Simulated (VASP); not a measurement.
**Ga: electric field gradients with PBE**

The system is Ga.

```
Ga
1.0
     2.71755    0.00000    0.00000
     0.00000    2.71755    0.00000
     0.00000    0.00000    2.71755
Ga
1
Direct
  0.00000 0.00000 0.00000
```

This isn't the form of Ga at room conditions, which is orthorhombic.

* Program: VASP 6.6.1
* Task: electric field gradients
* Functional: PBE
* Potentials or basis: VASP PAW PBE potentials, release 64 (Ga_d)
* Cutoff: 400 eV
* k mesh: 16 × 16 × 16
* Occupations: fermi-dirac, width 0.08 eV
* Spin: no spin polarisation
* Dipole correction: no
* Further INCAR settings: ALGO = Normal; EDIFF = 1e-08; NBANDS = 12

The pressure is -0.3 GPa, the band gap on the k mesh is zero (an odd number of electrons rules out a gap without spin polarisation) and the largest electric field gradient by atom is under 0.05 V/Å² on every atom.

Levels at points of the mesh, in eV from the Fermi level:
| k point | band 3 | band 4 | band 5 | band 6 | band 7 | band 8 | band 9 | band 10 |
| --- | --- | --- | --- | --- | --- | --- | --- | --- |
| (0.00, 0.00, 0.00) | -14.61 | -14.61 | -14.61 | -10.57 | 8.93 | 8.93 | 8.93 | 11.86 |
| (0.50, 0.00, 0.00) | -14.75 | -14.75 | -14.60 | -6.21 | -4.10 | 12.35 | 12.35 | 15.57 |
| (0.50, 0.50, 0.00) | -14.73 | -14.73 | -14.48 | -1.67 | -0.67 | -0.67 | 4.21 | 15.85 |
| (0.50, 0.50, 0.50) | -14.95 | -14.47 | -14.47 | 2.61 | 2.61 | 2.61 | 3.73 | 8.18 |

It took 20 s on 1 thread of Intel Xeon 8481C, with other jobs on the host, peak memory 0.13 GiB.
